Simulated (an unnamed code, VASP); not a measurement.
**Two plane-wave programs on Te2Mo**

```
Te Mo
1.0
     3.55707    0.00000    0.00000
    -1.77853    3.08051    0.00000
     0.00000    0.00000   15.20472
Te Mo
4 2
Direct
  0.33333 0.66667 0.63109
  0.66667 0.33333 0.13109
  0.33333 0.66667 0.86891
  0.66667 0.33333 0.36891
  0.33333 0.66667 0.25000
  0.66667 0.33333 0.75000
```

Alike in both runs: functional PBE; k mesh 12 × 12 × 2; occupations gaussian, width 0.02 eV; no spin polarisation.

The unnamed code relaxed the structure, and its values are those at the end. VASP's run is a single point on that final structure, the one shown.

|  | VASP | unnamed code |
| --- | --- | --- |
| version | VASP 6.6.1 | unnamed code |
| potentials or method | VASP PAW PBE potentials, release 64 (Te, Mo_sv) | scalar-relativistic, plane waves, PAW |
| plane-wave cutoff (eV) | 520 | 420 |
| valence electrons in the cell | 52 | 92 |

|  | VASP | unnamed code | unnamed code less VASP |
| --- | --- | --- | --- |
| gap on the k mesh at the Fermi level (eV) | 1.01 | 1.00 | -0.004 |
| least direct gap on the mesh (eV) | 1.03 | 1.03 | +0.001 |
| pressure (GPa) | 0.0 | 0.0 | -0.01 |
| rms of the force components (eV/Å) | 0.005 | 0.001 | -0.0047 |

VASP's potentials hold 52 valence electrons a cell and the unnamed code's 92, so a difference there can come from the potentials and not from the codes.

Spin-orbit coupling is off throughout.

How long it took:

|  | unnamed code | VASP |
| --- | --- | --- |
| wall time | 30 s | not given |
| run on | 2 threads | 1 core |
| processor | AMD EPYC 9R45 (Zen 5) | Intel Xeon 6975P-C (Granite Rapids) |
| launch command | `dft run input.yaml --threads 2 --pin off --max-ram 5120MiB --backend cpu --events-out ev --progress --plain --runs-dir out` | `mpirun -np 1 vasp_std > vasp.out` |

Each time is that of a single run on a shared host, so it is rough. The unnamed code's time covers its whole relaxation, of 8 steps. The unnamed code was a development build. These times show the scale of the cost.
